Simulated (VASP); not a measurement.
A run of VASP 6.6.1 is set up as follows.

Contents of INCAR:

```
PREC = Accurate ; ENCUT = 500
EDIFF = 1E-6 ; ISMEAR = -1
SIGMA = 0.05 ; LREAL = False
LASPH = True ; NELM = 120
ALGO = Normal ; ISIF = 2
LWAVE = False ; LCHARG = True
LELF = True ; LVHAR = True
NBANDS = 10 ; GGA_COMPAT = False
```

File KPOINTS:

```
regular mesh
0
Gamma
  13 13 13
```

Contents of POSCAR:

```
I
1.0
    2.5236214544      0.0000000000      0.0000000000
    0.0000000000      2.5236214544      0.0000000000
    0.0000000000      0.0000000000      2.5236214544
I
1
Direct
    0.0000000000      0.0000000000      0.0000000000
```

Potentials or basis: VASP PAW LDA potentials, release 64 (I).

The run is started by

```console
$ cat potpaw_LDA.64/I/POTCAR > POTCAR
$ mpirun -np 1 vasp_std > vasp.out
```

**Question.** Estimate the pressure.

**Answer.** 172.9 GPa.

**Question.** What does it give for the band gap on the k mesh?

**Answer.** Zero (an odd number of electrons rules out a gap without spin polarisation).

Caveat: the cell stands under pressure; spin-orbit coupling is left out, which moves the levels of the heavy elements; an odd number of electrons without spin polarisation forces a metal; a magnetic or distorted state may lie lower.

The LDA single point behind this took 12 s on one MPI rank of Intel Xeon 8481C. The host was shared with other jobs.
